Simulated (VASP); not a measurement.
Here is a VASP 6.6.1 calculation.

File INCAR:

```
SYSTEM = Te2PtWS2
PREC = Accurate
ENCUT = 400
EDIFF = 1E-6
ISMEAR = 0
SIGMA = 0.04
LREAL = .FALSE.
LASPH = .TRUE.
NELM = 120
ALGO = Normal
ISIF = 2
LWAVE = .FALSE.
LCHARG = .TRUE.
LDIPOL = .TRUE.
IDIPOL = 3
DIPOL = 0.5 0.5 0.512
GGA = PS
IVDW = 12
LELF = .TRUE.
LVHAR = .TRUE.
LVACPOTAV = .TRUE.
NBANDS = 33
GGA_COMPAT = .FALSE.
NELMDL = -8
```

The input KPOINTS:

```
Automatic mesh
0
G
  12 12 1
  0 0 0
```

The input POSCAR:

```
Te2PtWS2
1.0
    3.4798004425      0.0000000000      0.0000000000
   -1.7399002213      3.0135955833      0.0000000000
    0.0000000000      0.0000000000     24.3000000000
Te W S Pt
2 1 2 1
Direct
    0.6666666667      0.3333333333      0.3013070835
    0.6666666667      0.3333333333      0.4503746747
    0.3333333333      0.6666666667      0.3758268166
    0.6666666667      0.3333333333      0.5972173805
    0.0000000000      0.0000000000      0.6997272741
    0.3333333333      0.6666666667      0.6483862768
```

Potentials or basis: VASP PAW PBE potentials, release 64 (Te, W_sv, S, Pt).

The run is started by

```sh
$ cat potpaw_PBE.64/Te/POTCAR potpaw_PBE.64/W_sv/POTCAR potpaw_PBE.64/S/POTCAR potpaw_PBE.64/Pt/POTCAR > POTCAR
$ mpirun -np 1 vasp_std > vasp.out
```

Problem. Predict the dispersion energy per atom.

Solution. -0.345 eV.

Problem. Predict the band gap on the k mesh.

Solution. 0.50 eV (least direct gap 0.82 eV).

Problem. Predict the largest force.

Solution. 0.039 eV/Å.

Forces in eV/Å, atoms in the order of the input:
```
Te   0.000  0.000 -0.039
Te   0.000  0.000  0.038
W    0.000  0.000 -0.001
S    0.000  0.000  0.026
S    0.000  0.000 -0.022
Pt   0.000  0.000 -0.001
```

Caveat: the PAW data sets were made with another functional, which shifts forces and pressure a little; spin-orbit coupling is left out, which moves the levels of the heavy elements.

Time and hardware: the PBEsol+D3(BJ) single point behind this (6 atoms in its input) took 3.5 min of wall time on one MPI rank of Intel Xeon 8481C. The host was shared with other jobs.
